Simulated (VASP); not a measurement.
Set up this calculation in VASP 6.6.1, as the native input.

- Task: single point
- Functional: revPBE
- Dispersion: D3(BJ)
- Potentials or basis: VASP PAW PBE potentials, release 64 (S, Zr_sv)
- Cutoff: 400 eV
- k mesh: 12 × 12 × 1
- Occupations: gaussian, width 0.03 eV
- Spin: no spin polarisation
- Dipole correction: yes
- Further INCAR settings: ALGO = Normal; EDIFF = 1e-06; NBANDS = 19; NELMDL = -8

The structure of ZrS2 lies in POSCAR:

```
ZrS2
1.0
    3.6346006884      0.0000000000      0.0000000000
   -1.8173003442      3.1476565288      0.0000000000
    0.0000000000      0.0000000000     29.6000000022
S Zr
2 1
Direct
    0.3333333333      0.6666666667      0.2358581629
    0.6666666667      0.3333333333      0.3350877830
    0.0000000000      0.0000000000      0.2854729730
```

One way to write it, as run:

INCAR

```
PREC = Accurate
ENCUT = 400
EDIFF = 1E-6
ISMEAR = 0
SIGMA = 0.03
LREAL = F
LASPH = T
NELM = 120
ALGO = Normal
ISIF = 2
LWAVE = F
LCHARG = F
LDIPOL = T
IDIPOL = 3
DIPOL = 0.5 0.5 0.285
GGA = RE
IVDW = 12
NBANDS = 19
GGA_COMPAT = F
NELMDL = -8
```

KPOINTS

```
regular mesh
0
Gamma
  12 12 1
```

Potentials or basis: VASP PAW PBE potentials, release 64 (S, Zr_sv).

The run is started by

```sh
$ cat potpaw_PBE.64/S/POTCAR potpaw_PBE.64/Zr_sv/POTCAR > POTCAR
$ mpirun -np 1 vasp_std > vasp.out
```

It gave:

* Band gap on the k mesh: 1.08 eV (least direct gap 1.71 eV)
* Dispersion energy per atom: -0.488 eV

Run time: 110 s on 1 thread of AMD EPYC 7R43 64-Core Processor (Zen 3), with other jobs on the host, peak memory 0.33 GiB.
